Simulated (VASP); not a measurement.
Runs of VASP 6.6.1 on TaN. The structure is that of space group Immm (No. 71), or close to it. The cells are those of the table. 

| cell | cutoff (eV) | gap on the mesh (eV) | pressure (GPa) |
| --- | --- | --- | --- |
| a = 3.070, b = 2.589, c = 3.111 Å, angles 64.4, 69.3, 66.1°, 2 atoms | 600 | none | (a) |
| a = 3.116, b = 2.959, c = 3.095 Å, angles 61.9, 63.5, 61.2°, 2 atoms | 520 | none | -2.1 |
| a = 3.152, b = 2.671, c = 3.111 Å, angles 65.6, 70.1, 64.0°, 2 atoms | 520 | none | (b) |
| a = 3.090, b = 2.609, c = 3.111 Å, angles 64.7, 69.6, 65.5°, 2 atoms | 520 | none | 17.2 |
| a = 3.122, b = 2.805, c = 3.101 Å, angles 63.6, 66.8, 62.8°, 2 atoms | 520 | none | 1.1 |

Alike in all rows: task single point; level PBEsol; potentials or basis VASP PAW PBE potentials, release 64 (Ta_pv, N); no spin polarisation; k mesh 18 × 18 × 18; smearing gaussian 0.15 eV.

Problem. Fill in the values left out.

Solution. (a) 23.7; (b) 1.6.

Caveats: the PAW data sets were made with another functional, which shifts forces and pressure a little; spin-orbit coupling is left out, which moves the levels of the heavy elements; the stress differs along the axes, from -3 to 46 GPa (at least some runs); the stress differs along the axes, from -6 to 2 GPa (at least some runs); the stress differs along the axes, from -11 to 14 GPa (at least some runs); the stress differs along the axes, from -5 to 32 GPa (at least some runs); the stress differs along the axes, from -6 to 8 GPa (at least some runs).

A k mesh can miss the band edges, and the runs leave out spin-orbit coupling on Ta.

A gap of «none» marks levels without a gap at the run's occupations.

Run times: 5 timed runs behind this (PBEsol single point; inputs of 2 atoms) took 2.7 to 11 min of wall time each (median 2.9 min), on one MPI rank of various AMD EPYC and Intel Xeon processors. Launch command: `mpirun -np 1 vasp_std > vasp.out`. The hosts were shared with other jobs.
